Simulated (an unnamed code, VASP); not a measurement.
## SbS2 in VASP and in the unnamed code

File INCAR:

```
SYSTEM = SbS2
  PREC = Accurate
  ENCUT = 600
  EDIFF = 1E-6
  ISMEAR = 0
  SIGMA = 0.1
  LREAL = .False.
  LASPH = .True.
  NELM = 80
  ALGO = Normal
  ISIF = 3
  LWAVE = .False.
  LCHARG = .False.
  GGA = PE
  IBRION = 2
  NSW = 80
  EDIFFG = -0.05
```

KPOINTS

```
Automatic mesh
0
Gamma
  6 6 2
  0 0 0
```

File POSCAR:

```
SbS2
1.0
    3.0558662953      0.0000000000      0.0000000000
   -1.5279331476      2.6464578423      0.0000000000
    0.0000000000      0.0000000000     14.2559181149
Sb S
2 4
Direct
    0.3333333333      0.6666666667      0.2500000000
    0.6666666667      0.3333333333      0.7500000000
    0.3333333333      0.6666666667      0.6443541580
    0.6666666667      0.3333333333      0.1443541580
    0.3333333333      0.6666666667      0.8556458420
    0.6666666667      0.3333333333      0.3556458420
```

Input for the unnamed code:

```yaml
crystal:
  lattice:
    - [3.0558662953, 0.0, 0.0]
    - [-1.5279331476, 2.6464578423, 0.0]
    - [0.0, 0.0, 14.2559181149]
  atoms:
    - { symbol: Sb, position: [0.3333333333, 0.6666666667, 0.25] }
    - { symbol: Sb, position: [0.6666666667, 0.3333333333, 0.75] }
    - { symbol: S, position: [0.3333333333, 0.6666666667, 0.644354158] }
    - { symbol: S, position: [0.6666666667, 0.3333333333, 0.144354158] }
    - { symbol: S, position: [0.3333333333, 0.6666666667, 0.855645842] }
    - { symbol: S, position: [0.6666666667, 0.3333333333, 0.355645842] }
basis:
  ecutwfc: 420
kpoints:
  mp_grid: { grid: [6, 6, 2] }
hamiltonian:
  xc: pbe
scf:
  occupations: { method: gaussian, width: 0.1 }
output:
  forces: true
  stress: true
  eigenvalues: true
relax:
  adjacent_minimum: "off"
  f_tol: 0.05
  max_steps: 60
  cell: { stress_tol: 0.5 }
```

Alike in both runs: task relaxation of cell and atoms; functional PBE; k mesh 6 × 6 × 2; occupations gaussian, width 0.1 eV; no spin polarisation.

```csv
,VASP,unnamed code
version,VASP 6.6.1,unnamed code
potentials or method,"VASP PAW PBE potentials, release 64 (Sb, S)","scalar-relativistic, plane waves, PAW"
plane-wave cutoff (eV),600,420
valence electrons in the cell,34,54
```

The unnamed code gave:

```
gap on the k mesh at the Fermi level, each at its own relaxed structure (eV)  : none
relaxed volume (Å³/atom)                                                      : 24.74
relaxed length of the cell vector where the two differ most in proportion (Å) : 12.861
```

**Question.** Estimate VASP's values.

**Answer.** gap on the k mesh at the Fermi level, each at its own relaxed structure (eV): none; relaxed volume (Å³/atom): 28.15; relaxed length of the cell vector where the two differ most in proportion (Å): 14.670.

A gap of «none» marks a metal or a gap that the smearing closes. One of these differences is far larger than is usual between the two programs; its cause wasn't traced. VASP's potentials hold 34 valence electrons a cell and the unnamed code's 54, so a difference there can come from the potentials and not from the codes.

The k mesh is coarse, so the values compare programs but aren't converged. Neither program's run includes spin-orbit coupling. Noted on VASP's run: the volume moved by over 15 %.

How long it took:

- unnamed code: 100 s of wall time on 1 thread of an AMD EPYC (Zen 3), started by `dft run input.yaml --threads 1 --pin off --max-ram 2560MiB --backend cpu --events-out ev --progress --plain --runs-dir out`.

Each time is that of a single run on a shared host, so it is rough. The unnamed code's time covers its whole relaxation, of 12 steps. The unnamed code was a development build.
